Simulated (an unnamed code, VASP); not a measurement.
## One calculation of TaGe3Pt2, two programs

File INCAR:

```
PREC = Accurate ; ENCUT = 600
EDIFF = 1E-6 ; ISMEAR = 0
SIGMA = 0.1 ; LREAL = F
LASPH = T ; NELM = 80
ALGO = Normal ; ISIF = 3
LWAVE = F ; LCHARG = F
GGA = PE ; IBRION = 2
NSW = 100 ; EDIFFG = -0.01
```

File KPOINTS:

```
Automatic mesh
0
Gamma
  8 8 6
```

POSCAR

```
TaGe3Pt2
1.0
    4.3574920203      0.0000000000      0.0000000000
    0.0000000000      4.3574920203      0.0000000000
    0.0000000000      0.0000000000      5.9709760259
Ta Ge Pt
1 3 2
Direct
    0.5000000000      0.5000000000      0.0000000000
    0.0000000000      0.0000000000      0.0000000000
    0.5000000000      0.5000000000      0.5000000000
    0.0000000000      0.0000000000      0.5000000000
    0.5000000000      0.0000000000      0.7630823884
    0.0000000000      0.5000000000      0.2369176116
```

Input for the unnamed code:

```yaml
crystal:
  lattice:
    - [4.3574920203, 0.0, 0.0]
    - [0.0, 4.3574920203, 0.0]
    - [0.0, 0.0, 5.9709760259]
  atoms:
    - { symbol: Ta, position: [0.5, 0.5, 0.0] }
    - { symbol: Ge, position: [0.0, 0.0, 0.0] }
    - { symbol: Ge, position: [0.5, 0.5, 0.5] }
    - { symbol: Ge, position: [0.0, 0.0, 0.5] }
    - { symbol: Pt, position: [0.5, 0.0, 0.7630823884] }
    - { symbol: Pt, position: [0.0, 0.5, 0.2369176116] }
basis:
  ecutwfc: 420
kpoints:
  mp_grid: { grid: [8, 8, 6] }
hamiltonian:
  xc: pbe
scf:
  occupations: { method: gaussian, width: 0.1 }
output:
  forces: true
  stress: true
  eigenvalues: true
  write_density: true
  write_potential: true
  elf: true
  volumetric_format: npy
relax:
  adjacent_minimum: "off"
  f_tol: 0.01
  max_steps: 80
  cell: { stress_tol: 0.05 }
```

Alike in both runs: task relaxation of cell and atoms; functional PBE; k mesh 8 × 8 × 6; occupations gaussian, width 0.1 eV; no spin polarisation.

|  | VASP | unnamed code |
| --- | --- | --- |
| version | VASP 6.6.1 | unnamed code |
| potentials or method | VASP PAW PBE potentials, release 64 (Ta_pv, Ge_d, Pt) | scalar-relativistic, plane waves, PAW |
| plane-wave cutoff (eV) | 600 | 420 |
| valence electrons in the cell | 73 | 91 |

The unnamed code gave:

```
gap on the k mesh at the Fermi level, each at its own relaxed structure (eV)  : none
relaxed volume (Å³/atom)                                                      : 18.96
relaxed length of the cell vector where the two differ most in proportion (Å) : 5.971
```

Question: Which values does VASP return?

Answer: gap on the k mesh at the Fermi level, each at its own relaxed structure (eV): none; relaxed volume (Å³/atom): 18.96; relaxed length of the cell vector where the two differ most in proportion (Å): 5.975.

A gap of «none» marks a metal or a gap that the smearing closes. VASP's potentials hold 73 valence electrons a cell and the unnamed code's 91, so a difference there can come from the potentials and not from the codes.

Neither program's run includes spin-orbit coupling.

Cost of the runs:

- unnamed code: 155 s of wall time on 1 thread of an Intel Xeon Platinum 8375C (Ice Lake), started by `dft run input.yaml --threads 1 --pin off --max-ram 2560MiB --backend cpu --events-out ev --progress --plain --runs-dir out`.

Each run was timed once on a host shared with other jobs, which can slow it. The unnamed code's time covers its whole relaxation, of 4 steps. The unnamed code was a development build.
